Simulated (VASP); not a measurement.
A run of VASP 6.6.1 is set up as follows.

Contents of INCAR:

```
PREC = Accurate
ENCUT = 400
EDIFF = 1E-6
ISMEAR = 0
SIGMA = 0.05
LREAL = F
LASPH = T
NELM = 120
ALGO = Normal
ISIF = 2
LWAVE = F
LCHARG = F
LDIPOL = T
IDIPOL = 3
DIPOL = 0.5 0.5 0.322
GGA = PE
IVDW = 12
NBANDS = 18
GGA_COMPAT = F
NELMDL = -8
```

Contents of KPOINTS:

```
regular mesh
0
Gamma
  6 6 1
```

POSCAR

```
GaSbH2
1.0
    4.3491655207      0.0000000000      0.0000000000
   -2.1745827604      3.7664878262      0.0000000000
    0.0000000000      0.0000000000     18.7051453226
Ga Sb H
1 1 2
Direct
    0.3333333333      0.6666666667      0.2515428371
    0.6666666667      0.3333333333      0.2138449037
    0.1535913633      0.5767962941      0.4119265149
   -0.1535913633      0.4232037059      0.4119265149
```

Potentials or basis: VASP PAW PBE potentials, release 64 (Ga_d, Sb, H).

Launch:

```bash
$ cat potpaw_PBE.64/Ga_d/POTCAR potpaw_PBE.64/Sb/POTCAR potpaw_PBE.64/H/POTCAR > POTCAR
$ mpirun -np 1 vasp_std > vasp.out
```

Problem. What does it give for the largest force?

Solution. 4.609 eV/Å.

Problem. What does it give for the band gap on the k mesh?

Solution. 0.91 eV, direct.

Problem. Estimate the dispersion energy per atom.

Solution. -0.093 eV.

Forces in eV/Å, atoms in the order of the input:
```
Ga   0.017  0.010  0.027
Sb  -0.061 -0.035 -0.054
H   -3.948 -2.279  0.045
H    3.992  2.305 -0.018
```

Caveat: spin-orbit coupling is left out, which moves the levels of the heavy elements.

Timing: the PBE+D3(BJ) single point behind this (4 atoms in its input) took 60 s of wall time on one MPI rank of AMD EPYC 7R13 (Zen 3). The host was shared with other jobs, which can slow a run.
